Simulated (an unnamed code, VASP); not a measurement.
# Si2Mo in VASP and in the unnamed code

```
Si Mo
1.0
    -1.60000    1.60000    3.93050
     1.60000   -1.60000    3.93050
     1.60000    1.60000   -3.93050
Si Mo
2 1
Cartesian
  0.0000 0.0000 2.6177
  0.0000 0.0000 5.2433
  0.0000 0.0000 0.0000
```

Alike in both runs: task relaxation of cell and atoms; functional LDA; k mesh 18 × 18 × 18; occupations gaussian, width 0.1 eV; no spin polarisation.

```csv
,VASP,unnamed code
version,VASP 6.6.1,unnamed code
potentials or method,"VASP PAW LDA potentials, release 64 (Si, Mo_sv)","scalar-relativistic, plane waves, PAW"
plane-wave cutoff (eV),600,420
valence electrons in the cell,22,22
```

```csv
,VASP,unnamed code,unnamed code less VASP
"gap on the k mesh at the Fermi level, each at its own relaxed structure (eV)",none,none,-
relaxed volume (Å³/atom),13.10,13.06,-0.036
relaxed length of the cell vector where the two differ most in proportion (Å),4.494,4.490,-0.0041
```

LDA's correlation is that of Perdew and Zunger in VASP and of Perdew and Wang (1992) in the unnamed code. A gap of «none» marks a metal or a gap that the smearing closes.

How long it took:

|  | VASP | unnamed code |
| --- | --- | --- |
| wall time | not given | 74 s |
| run on | 1 core | 1 thread |
| processor | AMD EPYC 7571 | Intel Xeon Platinum 8488C (Sapphire Rapids) |
| launch command | `mpirun -np 1 vasp_std > vasp.out` | `dft run input.yaml --threads 1 --pin off --max-ram 3072MiB --backend cpu --events-out ev --progress --plain --runs-dir out` |

Each time is that of a single run on a shared host, so it is rough. The unnamed code's time covers its whole relaxation, of 6 steps. The unnamed code was a development build. These times show the scale of the cost.
